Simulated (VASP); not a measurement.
# ZnSnP2 (I-42d) in VASP: relaxation of cell and atoms with LDA

Aim: the relaxation of cell and atoms of ZnSnP2 with LDA.

Program: VASP 6.6.1. These are calculated values, not measurements. Logs are shortened: lines on timing, memory, paths and dates and some standing lists are left out, and cuts for length are marked.

### 1 The cell of the first run

The structure is tetragonal, space group I-42d (No. 122). The conventional cell has a = 5.702 Å, b = 5.702 Å, c = 11.434 Å, α = 90.00°, β = 90.00°, γ = 90.00°. Within 3.2 Å of Zn (site symmetry -4) lie 4 P at 2.40 Å. Sn (site symmetry -4) has 4 P at 2.55 Å within 3.4 Å. Within 3.2 Å of P (site symmetry 2) lie 2 Zn at 2.40 Å and 2 Sn at 2.55 Å.

### 2 Relaxation of cell and atoms, LDA

Contents of INCAR:

```
SYSTEM = ZnSnP2
ALGO     = Normal         ! electronic algorithm
EDIFF    = 1E-7           ! SCF threshold, eV
EDIFFG   = -0.005         ! ionic threshold
ENCUT    = 500            ! plane-wave cutoff, eV
GGA_COMPAT= .FALSE.      
IBRION   = 2              ! ionic algorithm
ISIF     = 3              ! what is computed and relaxed
ISMEAR   = -1             ! smearing method
LASPH    = .TRUE.         ! aspherical terms in the spheres
LCHARG   = .FALSE.        ! write CHGCAR
LREAL    = .FALSE.        ! projectors in reciprocal space
LWAVE    = .FALSE.        ! write WAVECAR
NELM     = 120            ! most SCF steps
NELMIN   = 4            
NSW      = 80             ! ionic steps
PREC     = Accurate       ! precision mode
SIGMA    = 0.02           ! smearing width, eV
```

Contents of KPOINTS:

```
k-points
0
G
  6 6 6
  0 0 0
```

Contents of POSCAR:

```
ZnSnP2
1.0
   -2.8511251111      2.8511251111      5.7168577693
    2.8511251111     -2.8511251111      5.7168577693
    2.8511251111      2.8511251111     -5.7168577693
Zn Sn P
2 2 4
Direct
    0.7500000000      0.2500000000      0.5000000000
    0.0000000000      0.0000000000      0.0000000000
    0.2500000000      0.7500000000      0.5000000000
    0.5000000000      0.5000000000      0.0000000000
    0.3750000000      0.3527945230      0.4777945230
    0.6472054770      0.1250000000      0.0222054770
    0.1027945230      0.6250000000      0.9777945230
    0.8750000000      0.8972054770      0.5222054770
```

Potentials or basis: VASP PAW LDA potentials, release 64 (Zn, Sn_d, P).

Command:

```bash
> cat potpaw_LDA.64/Zn/POTCAR potpaw_LDA.64/Sn_d/POTCAR potpaw_LDA.64/P/POTCAR > POTCAR
> mpirun -np 1 vasp_std > vasp.out
```

OUTCAR:

```text
SYSTEM = ZnSnP2
   EDIFF = 1E-7
   EDIFFG = -0.005
   ENCUT = 500
   IBRION = 2
   ISIF = 3
   ISMEAR = -1
   LASPH = .TRUE.
   LREAL = .FALSE.
   NELM = 120
   NELMIN = 4
   NSW = 80
   PREC = Accurate

 ion  position               nearest neighbor table
   1  0.750  0.250  0.500-   5 2.40   6 2.40   7 2.40   8 2.40
   2  0.000  0.000  0.000-   5 2.40   6 2.40   7 2.40   8 2.40
   3  0.250  0.750  0.500-   6 2.55   5 2.55   8 2.55   7 2.55
   4  0.500  0.500  0.000-   8 2.55   6 2.55   7 2.55   5 2.55
   5  0.375  0.353  0.478-   1 2.40   2 2.40   4 2.55   3 2.55
   6  0.647  0.125  0.022-   1 2.40   2 2.40   4 2.55   3 2.55
   7  0.103  0.625  0.978-   1 2.40   2 2.40   3 2.55   4 2.55
   8  0.875  0.897  0.522-   1 2.40   2 2.40   3 2.55   4 2.55

  LATTYP: Found a body centered tetragonal cell.
 ALAT       =     5.7022502222
 C/A-ratio  =     2.0051234325

  Lattice vectors:

 A1 = (  -2.8511251111,   2.8511251111,   5.7168577693)
 A2 = (   2.8511251111,  -2.8511251111,   5.7168577693)
 A3 = (   2.8511251111,   2.8511251111,  -5.7168577693)

Analysis of symmetry for initial positions (statically):
=====================================================================
 Subroutine PRICEL returns:
 Original cell was already a primitive cell.

 Routine SETGRP: Setting up the symmetry group for a
 body centered tetragonal supercell.

 Subroutine GETGRP returns: Found  8 space group operations
 (whereof  4 operations were pure point group operations)
 out of a pool of 16 trial point group operations.

The static configuration has the point symmetry S_4 .
 The point group associated with its full space group is D_2d.

Analysis of symmetry for dynamics (positions and initial velocities):
=====================================================================
 Subroutine PRICEL returns:
 Original cell was already a primitive cell.

 Routine SETGRP: Setting up the symmetry group for a
 body centered tetragonal supercell.

 Subroutine GETGRP returns: Found  8 space group operations
 (whereof  4 operations were pure point group operations)
 out of a pool of 16 trial point group operations.

The dynamic configuration has the point symmetry S_4 .
 The point group associated with its full space group is D_2d.

 Subroutine INISYM returns: Found  8 space group operations
 (whereof  4 operations are pure point group operations),
 and found     1 'primitive' translations

----------------------------------------------------------------------------------------

                                     Primitive cell

  volume of cell :     185.8874

  direct lattice vectors                    reciprocal lattice vectors
    -2.851125111  2.851125111  5.716857769     0.000000000  0.175369365  0.087460633
     2.851125111 -2.851125111  5.716857769     0.175369365  0.000000000  0.087460633
     2.851125111  2.851125111 -5.716857769     0.175369365  0.175369365  0.000000000

  length of vectors
     6.995733811  6.995733811  6.995733811     0.195968815  0.195968815  0.248009734
[... 85 lines left out ...]
   ISTART =      0    job   : 0-new  1-cont  2-samecut
   ICHARG =      2    charge: 1-file 2-atom 10-const
   ISPIN  =      1    spin polarized calculation?
   LNONCOLLINEAR =      F non collinear calculations
   LSORBIT =      F    spin-orbit coupling
   LASPH  =      T    aspherical Exc in radial PAW
   ENCUT  =  500.0 eV  36.75 Ry    6.06 a.u.  12.75 12.75 12.75*2*pi/ulx,y,z
   NELM   =    120;   NELMIN=  4; NELMDL= -5     # of ELM steps
   EDIFF  = 0.1E-06   stopping-criterion for ELM
   LREAL  =      F    real-space projection
   EDIFFG = -.5E-02   stopping-criterion for IOM
   NSW    =     80    number of steps for IOM
   IBRION =      2    ionic relax: 0-MD 1-quasi-New 2-CG
   NFREE  =      1    steps in history (QN), initial steepest desc. (CG)
   ISIF   =      3    stress and relaxation
   ISYM   =      2    0-nonsym 1-usesym 2-fastsym
   POTIM  = 0.5000    time-step for ionic-motion
   TEBEG  =    0.0;   TEEND  =   0.0 temperature during run
   PSTRESS=    0.0 pullay stress
   NELECT =      72.0000    total number of electrons
   NUPDOWN=      -1.0000    fix difference up-down
   EMIN   =  10.00;   EMAX   =-10.00  energy-range for DOS
   EFERMI =   0.00;   METHOD = LEGACY
   ISMEAR =    -1;   SIGMA  =   0.02  broadening in eV -4-tet -1-fermi 0-gaus
   EFERMI_NEDOS =   21; number of points for ismear=-14 and -15
   IALGO  =     38    algorithm
   IMIX   =      4    mixing-type and parameters
     AMIX     =   0.40;   BMIX     =  1.00
     AMIX_MAG =   1.60;   BMIX_MAG =  1.00
  volume/ion in A,a.u.               =      23.24       156.80
  Fermi-wavevector in a.u.,A,eV,Ry     =   1.193353  2.255111 19.375948  1.424092
  Thomas-Fermi vector in A             =   2.329370
   LORBIT       =      0    0 simple, 1 ext, 2 COOP (PROOUT), +10 PAW based schemes
   GGA     = CA    functional components
   LHFCALC =     F    Hartree Fock is set to
   AEXX    =    0.0000 exact exchange contribution
   IVDW    =     0    specifies the selected vdW correction
   LEPSILON=     F    determine dielectric tensor
   LRPA    =     F    only Hartree local field effects (RPA)
 conjugate gradient relaxation of ions
 non-spin polarized calculation
  energy-cutoff  :      500.00
  volume of cell :      185.89
 maximum number of plane-waves:      4757
 NGX is ok and might be reduce to    54

--------------------------------------- Ionic step        1  -------------------------------------------

 number of electron      72.0000019 magnetization

 Free energy of the ion-electron system (eV)
  ---------------------------------------------------
  ext. energy  EPLUGINS =         0.00000000
  ---------------------------------------------------
  free energy    TOTEN  =       -38.10641526 eV

  energy without entropy =      -38.10641524  energy(sigma->0) =      -38.10641525

 E-fermi :   4.5069     XC(G=0):  -9.7360

 val. band max:        4.2320656816   @ k =   0.0000   0.0000   0.0000
 cond. band min:       4.7598951651   @ k =   0.0000   0.0000   0.0000
 fundamental gap:      0.5278294835
 Fermi energy:         4.5068603082

 k-point     1 :       0.0000    0.0000    0.0000
  band No.  band energies     occupation
      1     -17.2338      2.00000
      2     -17.2336      2.00000
      3     -17.2336      2.00000
      4     -17.2164      2.00000
      5     -17.2063      2.00000
      6     -17.2063      2.00000
[... 1346 lines left out ...]
--------------------------------------- Ionic step        7  -------------------------------------------

 number of electron      71.9999995 magnetization

 Free energy of the ion-electron system (eV)
  ---------------------------------------------------
  ext. energy  EPLUGINS =         0.00000000
  ---------------------------------------------------
  free energy    TOTEN  =       -38.28683901 eV

  energy without entropy =      -38.28683901  energy(sigma->0) =      -38.28683901

 E-fermi :   5.4266     XC(G=0): -10.0303

 val. band max:        4.9657331280   @ k =   0.0000   0.0000   0.0000
 cond. band min:       5.8105389541   @ k =   0.0000   0.0000   0.0000
 fundamental gap:      0.8448058261
 Fermi energy:         5.4265793876

 k-point     1 :       0.0000    0.0000    0.0000
  band No.  band energies     occupation
      1     -16.6313      2.00000
      2     -16.6309      2.00000
      3     -16.6309      2.00000
      4     -16.6089      2.00000
      5     -16.5961      2.00000
      6     -16.5961      2.00000
[... 1130 lines left out ...]
  FREE ENERGIE OF THE ION-ELECTRON SYSTEM (eV)
  ---------------------------------------------------
  free  energy   TOTEN  =       -38.2868390134 eV

  energy  without entropy=      -38.2868390134  energy(sigma->0) =      -38.28683901

 reached required accuracy - stopping structural energy minimisation
```

OSZICAR:

```text
N       E                     dE             d eps       ncg     rms          rms(c)
DAV:   1     0.652234350602E+03    0.65223E+03   -0.32692E+04  2596   0.203E+03
DAV:   2     0.641486550042E+02   -0.58809E+03   -0.57674E+03  2580   0.525E+02
[... 67 lines left out ...]
   6 F= -.38286825E+02 E0= -.38286825E+02  d E =-.509592E-04
       N       E                     dE             d eps       ncg     rms          rms(c)
DAV:   1    -0.382869462111E+02   -0.12117E-03   -0.41092E-03  2795   0.374E-01    0.733E-02
DAV:   2    -0.382868824357E+02    0.63775E-04   -0.20818E-04  3256   0.184E-01    0.447E-02
DAV:   3    -0.382868379437E+02    0.44492E-04   -0.38869E-05  4123   0.101E-01    0.641E-03
DAV:   4    -0.382868390508E+02   -0.11070E-05   -0.17418E-05  2894   0.304E-02    0.288E-03
DAV:   5    -0.382868390134E+02    0.37351E-07   -0.85728E-07  3061   0.103E-02
   7 F= -.38286839E+02 E0= -.38286839E+02  d E =-.649745E-04
```

Run time: 31 min. Hardware: 1 thread of AMD EPYC 9755, shared host; peak memory 0.42 GiB.

What came out:

```yaml
Free_energy: -38.2868 eV
Relaxed_volume: 21.73 Å³/atom
Relaxed_cell: a = 6.842 Å, b = 6.842 Å, c = 6.842 Å, α = 131.92°, β = 131.92°, γ = 70.36°
Space_group_after_relaxing_to_0.1_Å: I-42d (No. 122)
Energy_gained_by_relaxing: 22.6 meV/atom
Ionic_steps: 7
Pressure_after_relaxing: 0.0 GPa
Band_gap_on_the_k_mesh: 0.84 eV
```

Step by step:
| step | energy change (eV) | largest force (eV/Å) | pressure (GPa) | volume (Å³) |
| --- | --- | --- | --- | --- |
| 1 | 0.0000 | 0.0433 | -4.46 | 185.89 |
| 2 | -0.1357 | 0.2479 | 2.53 | 169.02 |
| 3 | -0.1745 | 0.1773 | 0.01 | 174.10 |
| 4 | -0.1788 | 0.0917 | 0.00 | 173.96 |
| 5 | -0.1804 | 0.0011 | 0.00 | 173.81 |
| 6 | -0.1804 | 0.0006 | 0.00 | 173.82 |
| 7 | -0.1804 | 0.0001 | -0.01 | 173.83 |

Final structure:
```
Zn Sn P
1.0
    -2.78750    2.78750    5.59277
     2.78750   -2.78750    5.59277
     2.78750    2.78750   -5.59277
Zn Sn P
2 2 4
Direct
  0.75000 0.25000 0.50000
  0.00000 0.00000 0.00000
  0.25000 0.75000 0.50000
  0.50000 0.50000 0.00000
  0.37500 0.34952 0.47452
  0.65048 0.12500 0.02548
  0.09952 0.62500 0.97452
  0.87500 0.90048 0.52548
```

Caveat: spin-orbit coupling is left out, which moves the levels of the heavy elements.
